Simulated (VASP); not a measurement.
# LiMo16 (a cell with a defect) in VASP: relaxation of the atoms with PBE

Aim: the relaxation of the atoms of LiMo16 (a cell with a defect) with PBE.

All numbers are computed with VASP 6.6.1; they aren't measurements. Logs are shortened: lines on timing, memory, paths and dates and some standing lists are left out, and cuts for length are marked.

## Step 1: The cell of the first run

The cell holds a defect, 17 atoms: a = 6.300 Å, b = 6.300 Å, c = 6.300 Å, α = 90.00°, β = 90.00°, γ = 90.00°.

## Step 2: Relaxation of the atoms, PBE

File INCAR:

```
ALGO = Normal
EDIFF = 1E-7
EDIFFG = -0.08
ENCUT = 520
GGA = PE
IBRION = 2
ISIF = 2
ISMEAR = -1
KPAR = 2
LASPH = T
LCHARG = F
LREAL = Auto
LWAVE = F
NELM = 100
NSW = 45
PREC = Accurate
SIGMA = 0.1
```

File KPOINTS:

```
k-points
0
Gamma
  2 2 2
```

File POSCAR:

```
LiMo16
1.0
    6.3000000000      0.0000000000      0.0000000000
    0.0000000000      6.3000000000      0.0000000000
    0.0000000000      0.0000000000      6.3000000000
Mo Li
16 1
Direct
    0.0000000000      0.0000000000      0.0000000000
    0.5000000000      0.0000000000      0.0000000000
    0.0000000000      0.5000000000      0.0000000000
    0.0000000000      0.0000000000      0.5000000000
    0.2500000000      0.2500000000      0.2500000000
    0.5000000000      0.5000000000      0.0000000000
    0.5000000000      0.0000000000      0.5000000000
    0.7500000000      0.2500000000      0.2500000000
    0.0000000000      0.5000000000      0.5000000000
    0.2500000000      0.7500000000      0.2500000000
    0.2500000000      0.2500000000      0.7500000000
    0.5000000000      0.5000000000      0.5000000000
    0.7500000000      0.7500000000      0.2500000000
    0.7500000000      0.2500000000      0.7500000000
    0.2500000000      0.7500000000      0.7500000000
    0.7500000000      0.7500000000      0.7500000000
    0.0103412000      0.8804953000      0.2606806000
```

Potentials or basis: VASP PAW PBE potentials, release 64 (Mo_sv, Li_sv).

Command:

```bash
> cat potpaw_PBE.64/Mo_sv/POTCAR potpaw_PBE.64/Li_sv/POTCAR > POTCAR
> mpirun -np 4 vasp_std > vasp.out
```

OUTCAR:

```text
EDIFF = 1E-7
   EDIFFG = -0.08
   ENCUT = 520
   GGA = PE
   IBRION = 2
   ISIF = 2
   ISMEAR = -1
   LASPH = T
   LREAL = Auto
   NELM = 100
   NSW = 45
   PREC = Accurate

 ion  position               nearest neighbor table
   1  0.000  0.000  0.000-  17 1.81   8 2.73  10 2.73  11 2.73  13 2.73  14 2.73  15 2.73  16 2.73
                             5 2.73   2 3.15   3 3.15   4 3.15   4 3.15   3 3.15   2 3.15
   2  0.500  0.000  0.000-   5 2.73   8 2.73  10 2.73  11 2.73  13 2.73  14 2.73  15 2.73  16 2.73
                             6 3.15   7 3.15   1 3.15   7 3.15   6 3.15   1 3.15
   3  0.000  0.500  0.000-   5 2.73   8 2.73  10 2.73  11 2.73  13 2.73  14 2.73  15 2.73  16 2.73
                            17 2.91   1 3.15   9 3.15   6 3.15   9 3.15   1 3.15   6 3.15
   4  0.000  0.000  0.500-  17 1.69   8 2.73  10 2.73  11 2.73  13 2.73  14 2.73  15 2.73  16 2.73
                             5 2.73   1 3.15   9 3.15   7 3.15   1 3.15   9 3.15   7 3.15
   5  0.250  0.250  0.250-   1 2.73   2 2.73   3 2.73   4 2.73   6 2.73   7 2.73   9 2.73  12 2.73
                            17 2.78  11 3.15   8 3.15  10 3.15  11 3.15  10 3.15   8 3.15
   6  0.500  0.500  0.000-   5 2.73   8 2.73  10 2.73  11 2.73  13 2.73  14 2.73  15 2.73  16 2.73
                             3 3.15  12 3.15   2 3.15  12 3.15   2 3.15   3 3.15
   7  0.500  0.000  0.500-   5 2.73   8 2.73  10 2.73  11 2.73  13 2.73  14 2.73  15 2.73  16 2.73
                             4 3.15  12 3.15   2 3.15   2 3.15  12 3.15   4 3.15
   8  0.750  0.250  0.250-   1 2.73   2 2.73   3 2.73   4 2.73   6 2.73   7 2.73   9 2.73  12 2.73
                            17 2.85  13 3.15  14 3.15   5 3.15  14 3.15  13 3.15   5 3.15
   9  0.000  0.500  0.500-   5 2.73   8 2.73  10 2.73  11 2.73  13 2.73  14 2.73  15 2.73  16 2.73
                            17 2.83  12 3.15   3 3.15   4 3.15   3 3.15   4 3.15  12 3.15
  10  0.250  0.750  0.250-  17 1.72   2 2.73   3 2.73   4 2.73   6 2.73   7 2.73   9 2.73  12 2.73
                             1 2.73  13 3.15  15 3.15   5 3.15  15 3.15   5 3.15  13 3.15
  11  0.250  0.250  0.750-   1 2.73   2 2.73   3 2.73   4 2.73   6 2.73   7 2.73   9 2.73  12 2.73
                             5 3.15  14 3.15  15 3.15   5 3.15  15 3.15  14 3.15
  12  0.500  0.500  0.500-   5 2.73   8 2.73  10 2.73  11 2.73  13 2.73  14 2.73  15 2.73  16 2.73
                             7 3.15   6 3.15   9 3.15   6 3.15   7 3.15   9 3.15
  13  0.750  0.750  0.250-  17 1.84   2 2.73   3 2.73   4 2.73   6 2.73   7 2.73   9 2.73  12 2.73
                             1 2.73   8 3.15  16 3.15  10 3.15  16 3.15   8 3.15  10 3.15
  14  0.750  0.250  0.750-   1 2.73   2 2.73   3 2.73   4 2.73   6 2.73   7 2.73   9 2.73  12 2.73
                            11 3.15   8 3.15  16 3.15   8 3.15  16 3.15  11 3.15
  15  0.250  0.750  0.750-   1 2.73   2 2.73   3 2.73   4 2.73   6 2.73   7 2.73   9 2.73  12 2.73
                            11 3.15  10 3.15  16 3.15  10 3.15  11 3.15  16 3.15
  16  0.750  0.750  0.750-   1 2.73   2 2.73   3 2.73   4 2.73   6 2.73   7 2.73   9 2.73  12 2.73
                            13 3.15  14 3.15  15 3.15  13 3.15  14 3.15  15 3.15
  17  0.010  0.880  0.261-   4 1.69  10 1.72   1 1.81  13 1.84   5 2.78   9 2.83   8 2.85   3 2.91

  LATTYP: Found a simple cubic cell.
 ALAT       =     6.3000000000

  Lattice vectors:

 A1 = (   6.3000000000,   0.0000000000,   0.0000000000)
 A2 = (   0.0000000000,   6.3000000000,   0.0000000000)
 A3 = (   0.0000000000,   0.0000000000,   6.3000000000)

Analysis of symmetry for initial positions (statically):
=====================================================================
 Subroutine PRICEL returns:
 Original cell was already a primitive cell.

 Routine SETGRP: Setting up the symmetry group for a
 simple cubic supercell.

 Subroutine GETGRP returns: Found  1 space group operations
 (whereof  1 operations were pure point group operations)
 out of a pool of 48 trial point group operations.

The static configuration has the point symmetry C_1 .

Analysis of symmetry for dynamics (positions and initial velocities):
=====================================================================
 Subroutine PRICEL returns:
 Original cell was already a primitive cell.

 Routine SETGRP: Setting up the symmetry group for a
 simple cubic supercell.

 Subroutine GETGRP returns: Found  1 space group operations
 (whereof  1 operations were pure point group operations)
 out of a pool of 48 trial point group operations.

The dynamic configuration has the point symmetry C_1 .

 Subroutine INISYM returns: Found  1 space group operations
 (whereof  1 operations are pure point group operations),
 and found     1 'primitive' translations

----------------------------------------------------------------------------------------

                                     Primitive cell

  volume of cell :     250.0470

  direct lattice vectors                    reciprocal lattice vectors
     6.300000000  0.000000000  0.000000000     0.158730159  0.000000000  0.000000000
     0.000000000  6.300000000  0.000000000     0.000000000  0.158730159  0.000000000
     0.000000000  0.000000000  6.300000000     0.000000000  0.000000000  0.158730159

  length of vectors
[... 68 lines left out ...]
            Coordinates               Weight
  0.000000  0.000000  0.000000      1.000000
  0.500000  0.000000  0.000000      1.000000
  0.000000  0.500000  0.000000      1.000000
  0.000000  0.000000  0.500000      1.000000
  0.500000  0.500000  0.000000      1.000000
  0.000000  0.500000  0.500000      1.000000
  0.500000  0.000000  0.500000      1.000000
  0.500000  0.500000  0.500000      1.000000
   k-points           NKPTS =      8   k-points in BZ     NKDIM =      8   number of bands    NBANDS=    136
   number of dos      NEDOS =    301   number of ions     NIONS =     17
   total plane-waves  NPLWV = 110592
   dimension x,y,z NGX =    48 NGY =   48 NGZ =   48
   dimension x,y,z NGXF=    96 NGYF=   96 NGZF=   96
   ions per type =              16   1
   NGX,Y,Z   is equivalent  to a cutoff of  12.67, 12.67, 12.67 a.u.
   NGXF,Y,Z  is equivalent  to a cutoff of  25.33, 25.33, 25.33 a.u.
 SYSTEM =  unknown system
   PREC   = accura    normal or accurate (medium, high low for compatibility)
   ISTART =      0    job   : 0-new  1-cont  2-samecut
   ICHARG =      2    charge: 1-file 2-atom 10-const
   ISPIN  =      1    spin polarized calculation?
   LNONCOLLINEAR =      F non collinear calculations
   LSORBIT =      F    spin-orbit coupling
   LASPH  =      T    aspherical Exc in radial PAW
   ENCUT  =  520.0 eV  38.22 Ry    6.18 a.u.  11.71 11.71 11.71*2*pi/ulx,y,z
   NELM   =    100;   NELMIN=  2; NELMDL= -5     # of ELM steps
   EDIFF  = 0.1E-06   stopping-criterion for ELM
   LREAL  =      T    real-space projection
   EDIFFG = -.8E-01   stopping-criterion for IOM
   NSW    =     45    number of steps for IOM
   IBRION =      2    ionic relax: 0-MD 1-quasi-New 2-CG
   NFREE  =      1    steps in history (QN), initial steepest desc. (CG)
   ISIF   =      2    stress and relaxation
   ISYM   =      2    0-nonsym 1-usesym 2-fastsym
   POTIM  = 0.5000    time-step for ionic-motion
   TEBEG  =    0.0;   TEEND  =   0.0 temperature during run
   PSTRESS=    0.0 pullay stress
   NELECT =     227.0000    total number of electrons
   NUPDOWN=      -1.0000    fix difference up-down
   EMIN   =  10.00;   EMAX   =-10.00  energy-range for DOS
   EFERMI =   0.00;   METHOD = LEGACY
   ISMEAR =    -1;   SIGMA  =   0.10  broadening in eV -4-tet -1-fermi 0-gaus
   EFERMI_NEDOS =   21; number of points for ismear=-14 and -15
   IALGO  =     38    algorithm
   IMIX   =      4    mixing-type and parameters
     AMIX     =   0.40;   BMIX     =  1.00
     AMIX_MAG =   1.60;   BMIX_MAG =  1.00
  volume/ion in A,a.u.               =      14.71        99.26
  Fermi-wavevector in a.u.,A,eV,Ry     =   1.585171  2.995540 34.188290  2.512768
  Thomas-Fermi vector in A             =   2.684677
   LORBIT       =      0    0 simple, 1 ext, 2 COOP (PROOUT), +10 PAW based schemes
   GGA     = PE    functional components
   LHFCALC =     F    Hartree Fock is set to
   AEXX    =    0.0000 exact exchange contribution
   IVDW    =     0    specifies the selected vdW correction
   LEPSILON=     F    determine dielectric tensor
   LRPA    =     F    only Hartree local field effects (RPA)
 conjugate gradient relaxation of ions
 non-spin polarized calculation
  energy-cutoff  :      520.00
  volume of cell :      250.05
 maximum number of plane-waves:      6776
 NGX is ok and might be reduce to    48

--------------------------------------- Ionic step        1  -------------------------------------------

 number of electron     227.0000027 magnetization

 Free energy of the ion-electron system (eV)
  ---------------------------------------------------
  ext. energy  EPLUGINS =         0.00000000
  ---------------------------------------------------
  free energy    TOTEN  =      -167.39781390 eV

  energy without entropy =     -167.16311712  energy(sigma->0) =     -167.28046551

------------------------ aborting loop because EDIFF is reached ----------------------------------------

  FORCE on cell =-STRESS in cart. coord.  units (eV):
  Direction    XX          YY          ZZ          XY          YZ          ZX
  --------------------------------------------------------------------------------------
  -------------------------------------------------------------------------------------
  Total       25.5926037     15.5272004     27.1453596     -1.8752492      1.9721760     -0.2711622
  in kB      163.9847290     99.4906100    173.9340196    -12.0156682     12.6367271     -1.7374730
  external PRESSURE =     145.8031195 kB  Pullay stress =       0.0000000 kB
[... 344 lines left out ...]
--------------------------------------- Ionic step        8  -------------------------------------------

 number of electron     227.0000019 magnetization

 Free energy of the ion-electron system (eV)
  ---------------------------------------------------
  ext. energy  EPLUGINS =         0.00000000
  ---------------------------------------------------
  free energy    TOTEN  =      -171.46987676 eV

  energy without entropy =     -171.17648967  energy(sigma->0) =     -171.32318322

 E-fermi :  12.6541     XC(G=0): -13.4445

 val. band max:       12.6063422179   @ k =   0.5000   0.0000   0.0000
 cond. band min:      12.7065440441   @ k =   0.5000   0.0000   0.5000
 fundamental gap:      0.1002018262
 Fermi energy:        12.6540784110

 k-point     1 :       0.0000    0.0000    0.0000
  band No.  band energies     occupation
      1     -48.4504      2.00000
      2     -48.2223      2.00000
      3     -48.2159      2.00000
      4     -48.2104      2.00000
      5     -48.2024      2.00000
      6     -48.1862      2.00000
[... 1013 lines left out ...]
    124      14.4735      0.00000
    125      14.5835      0.00000
 [bands above 125 left out]

------------------------ aborting loop because EDIFF is reached ----------------------------------------

  FORCE on cell =-STRESS in cart. coord.  units (eV):
  Direction    XX          YY          ZZ          XY          YZ          ZX
  --------------------------------------------------------------------------------------
  -------------------------------------------------------------------------------------
  Total       24.6779779     15.9844771     25.5217563     -0.4677890      0.4665814     -0.0774610
  in kB      158.1242595    102.4206121    163.5307735     -2.9973605      2.9896228     -0.4963319
  external PRESSURE =     141.3585484 kB  Pullay stress =       0.0000000 kB
[... 32 lines left out ...]
  FREE ENERGIE OF THE ION-ELECTRON SYSTEM (eV)
  ---------------------------------------------------
  free  energy   TOTEN  =      -171.4698767643 eV

  energy  without entropy=     -171.1764896675  energy(sigma->0) =     -171.32318322

 reached required accuracy - stopping structural energy minimisation
```

Wall time 16 min (4 MPI ranks of AMD EPYC 7R13 (Zen 3), shared host); peak memory 0.29 GiB.

Results:

```yaml
Free_energy: -171.4699 eV
Energy_gained_by_relaxing: 239.5 meV/atom
Ionic_steps: 8
Largest_force_after_relaxing: 0.080 eV/Å
Band_gap_on_the_k_mesh: zero (an odd number of electrons rules out a gap without spin polarisation)
```

Forces on the atoms (eV/Å):
```
Mo  -0.003  0.047  0.007
Mo  -0.003 -0.046  0.001
Mo  -0.003  0.011 -0.037
Mo  -0.002  0.030 -0.040
Mo   0.034 -0.019 -0.002
Mo   0.012 -0.017  0.031
Mo  -0.004 -0.049 -0.007
Mo  -0.030 -0.014 -0.003
Mo  -0.002  0.016  0.039
Mo  -0.078 -0.017  0.002
Mo  -0.041 -0.003  0.012
Mo   0.011 -0.011 -0.025
Mo   0.054 -0.033  0.001
Mo   0.047  0.004  0.013
Mo  -0.020  0.049 -0.002
Mo   0.012  0.048 -0.002
Li   0.016  0.003  0.014
```

The path:
```
step  energy change (eV)  largest force (eV/Å)  pressure (GPa)
   1              0.0000                9.9188           14.58
   2             -2.2097                5.2777           20.76
   3             -3.7201                1.5138           14.51
   4             -4.0307                0.4323           13.96
   5             -4.0338                0.5080           13.96
   6             -4.0653                0.1567           14.19
   7             -4.0657                0.2152           14.22
   8             -4.0721                0.0798           14.14
```

Final structure:
```
CELL_PARAMETERS angstrom
6.30000 0.00000 0.00000
0.00000 6.30000 0.00000
0.00000 0.00000 6.30000
ATOMIC_POSITIONS crystal
Mo 0.99827 0.01884 0.96429
Mo 0.49967 0.00140 0.99795
Mo 0.00032 0.50858 0.00310
Mo 0.99766 0.02292 0.54186
Mo 0.24761 0.24079 0.25037
Mo 0.50083 0.49000 0.99382
Mo 0.49947 0.00092 0.50146
Mo 0.75299 0.24127 0.25035
Mo 0.00036 0.50915 0.49731
Mo 0.28829 0.72626 0.24779
Mo 0.25809 0.26036 0.75077
Mo 0.50076 0.49056 0.50685
Mo 0.71761 0.73077 0.24840
Mo 0.74242 0.26101 0.75084
Mo 0.25253 0.74818 0.74952
Mo 0.74683 0.74763 0.74973
Li 0.00663 0.88184 0.25625
```

Levels at points of the mesh, in eV from the Fermi level:
```csv
k point,band 111,band 112,band 113,band 114,band 115,band 116,band 117,band 118
"(0.00, 0.00, 0.00)",-0.37,-0.32,-0.07,0.38,0.70,0.73,1.01,1.05
"(0.50, 0.00, 0.00)",-0.27,-0.25,-0.12,-0.05,0.29,0.49,0.62,0.88
"(0.00, 0.50, 0.00)",-0.28,-0.20,-0.12,0.15,0.27,0.55,0.75,0.76
"(0.00, 0.00, 0.50)",-0.28,-0.22,-0.10,-0.08,0.31,0.50,0.60,0.92
"(0.50, 0.50, 0.00)",-0.74,-0.53,-0.28,-0.19,0.19,0.29,0.58,0.70
"(0.00, 0.50, 0.50)",-0.72,-0.54,-0.29,-0.28,0.19,0.35,0.59,0.66
"(0.50, 0.00, 0.50)",-0.75,-0.31,-0.20,-0.19,-0.16,0.05,0.47,0.68
"(0.50, 0.50, 0.50)",-1.92,-1.89,-0.76,0.45,0.61,1.45,1.53,1.62
```

Caveat: the k points lie up to 0.50 Å⁻¹ apart, too coarse for converged energies and pressures of a metal; the cutoff is under 1.25 times the usual one of these potentials, so pressure, stress and relaxed cells hold a basis-set (Pulay) error; the relaxation stopped at a loose force limit of 0.08 eV/Å, so its end isn't a converged minimum.

The gap in the log of VASP goes by the Fermi energy; the results here count the filled bands.